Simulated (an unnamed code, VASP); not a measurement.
**Ca3TiN in VASP and in the unnamed code**

```xyz
5
Lattice="7.0740 0.0000 0.0000 -3.5370 6.1263 0.0000 0.0000 0.0000 3.7874" Properties=species:S:1:pos:R:3 pbc="T T T"
Ca    3.5370    0.0000    1.8937
Ca   -1.7685    3.0631    1.8937
Ca    1.7685    3.0631    1.8937
Ti    0.0000    0.0000    1.8937
N     0.0000    0.0000    0.0000
```

Alike in both runs: functional PBE; k mesh 6 × 6 × 10; occupations gaussian, width 0.1 eV; no spin polarisation.

The unnamed code relaxed the structure, and its values are those at the end. VASP's run is a single point on that final structure, the one shown.

|  | VASP | unnamed code |
| --- | --- | --- |
| version | VASP 6.6.1 | unnamed code |
| potentials or method | VASP PAW PBE potentials, release 64 (Ca_sv, Ti_sv, N) | scalar-relativistic, plane waves, PAW |
| plane-wave cutoff (eV) | 520 | 420 |
| valence electrons in the cell | 47 | 47 |

|  | VASP | unnamed code | unnamed code less VASP |
| --- | --- | --- | --- |
| gap on the k mesh at the Fermi level (eV) | none | none | - |
| pressure (GPa) | 0.0 | 0.0 | -0.02 |

A gap of «none» marks a metal or a gap that the smearing closes. With one functional, cell and mesh, what is left measures potentials, basis and numerics.

Time and hardware:

- unnamed code: 17 s of wall time on 1 thread of an AMD EPYC 9R45 (Zen 5), started by `dft run input.yaml --threads 1 --pin off --max-ram 2560MiB --backend cpu --events-out ev --progress --plain --runs-dir out`.

Each run was timed once on a shared host, so it is rough. The unnamed code's time covers its whole relaxation, of 4 steps. The unnamed code was a development build.
